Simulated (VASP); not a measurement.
Write the native input for VASP 6.6.1 that does the following.

| Property | Result |
| --- | --- |
| Task | single point |
| Functional | PBE |
| Dispersion | D3(BJ) |
| Potentials or basis | VASP PAW PBE potentials, release 64 (C, O, H, N) |
| Cutoff | 520 eV |
| k mesh | 1 × 1 × 1 |
| Occupations | fermi-dirac, width 0.02 eV |
| Spin | no spin polarisation |
| Dipole correction | no |
| Further INCAR settings | LREAL = Auto; ALGO = Normal; EDIFF = 1e-06; NBANDS = 66 |

The structure of H27C3N5O3 lies in POSCAR:

```
H27C3N5O3
1.0
    7.5804670000      0.0000000000      0.0000000000
    0.0000000000      7.5804670000      0.0000000000
    0.0000000000      0.0000000000      7.5804670000
C O H N
3 3 27 5
Direct
    0.0479126154      0.2295241177      0.3277370642
    0.2931085908      0.6971997899      0.9029390933
    0.5426446682      1.0183409545      0.6328501925
   -0.1407037324      0.2257512631      0.3458362130
    0.2063461262      0.5896866248      1.0258470883
    0.7140193342      1.0861863788      0.6852875951
    0.0845462423      0.3346627589      0.2422278205
   -0.1570351800      0.1650821777      0.4582435357
    0.1143597090      0.2531902058      0.4608159365
    0.0910366076      0.0989780709      0.2763286220
    0.4365957928      0.6789027642      0.9075430313
    0.1005083196      0.5371436878      0.9653363045
    0.2648781401      0.6723728235      0.7638711441
    0.2370434434      0.8357532590      0.9347181381
    0.5531849159      1.0063364170      0.4909723900
    0.7217497286      1.0525472903      0.8200154423
    0.5334236004      0.8830062844      0.6855250475
    0.4295777556      1.0954602137      0.6816862338
    0.8295003461      0.7222642088      0.4113994560
    1.0333004550      0.7495712335      0.4751686143
    0.8838901350      0.8959078643      0.5424731748
    0.8855918771      0.5506916658      0.7393607808
    0.9890155844      0.3725100314      0.7391365202
    0.8025626917      0.4022047718      0.8514910757
    0.7152197879      0.4950750396      0.1208368825
    0.6399473806      0.4219397037      0.2975278436
    0.5062353019      0.5257327814      0.1692903617
    0.3591599304      0.7294273559      0.4529668159
    0.3727738674      0.5220390775      0.4893497986
    0.2825419595      0.5841064937      0.3158776366
    0.5714555581      0.9591097752      0.0455117079
    0.7823924304      0.8912511591      0.0778711918
    0.7438591844      1.0856587068      0.1035688171
    0.9216582567      0.8146463800      0.4343268033
    0.9267370994      0.4573728769      0.8292101265
    0.6291696804      0.5334236004      0.2216749971
    0.2909187521      0.6088543094      0.4478879731
    0.7050093352      0.9815226423      0.0193523697
```

One way to write it, as run:

INCAR

```
PREC     = Accurate       # precision mode
ENCUT    = 520            # plane-wave cutoff, eV
EDIFF    = 1E-6           # SCF threshold, eV
ISMEAR   = -1             # smearing method
SIGMA    = 0.02           # smearing width, eV
LREAL    = Auto         
LASPH    = T              # aspherical terms in the spheres
NELM     = 120            # most SCF steps
ALGO     = Normal         # electronic algorithm
ISIF     = 2              # what is computed and relaxed
LWAVE    = F              # write WAVECAR
LCHARG   = T              # write CHGCAR
GGA      = PE             # functional
IVDW     = 12             # dispersion correction
LELF     = T              # ELF
LVHAR    = T            
NBANDS   = 66             # bands
GGA_COMPAT= F
```

KPOINTS

```
regular mesh
0
Gamma
  1 1 1
```

Potentials or basis: VASP PAW PBE potentials, release 64 (C, O, H, N).

The run is started by

```sh
$ cat potpaw_PBE.64/C/POTCAR potpaw_PBE.64/O/POTCAR potpaw_PBE.64/H/POTCAR potpaw_PBE.64/N/POTCAR > POTCAR
$ mpirun -np 1 vasp_gam > vasp.out
```

Results of the run:

```yaml
Pressure: -0.5 GPa
Largest_force: 3.572 eV/Å
Band_gap_on_the_k_mesh: 3.64 eV
Dispersion_energy_per_atom: -0.032 eV
```

Caveat: the k points lie up to 0.83 Å⁻¹ apart.

Wall time 99 s on 1 thread of Intel(R) Xeon(R) Processor (Emerald Rapids), with other jobs on the host, peak memory 0.39 GiB.
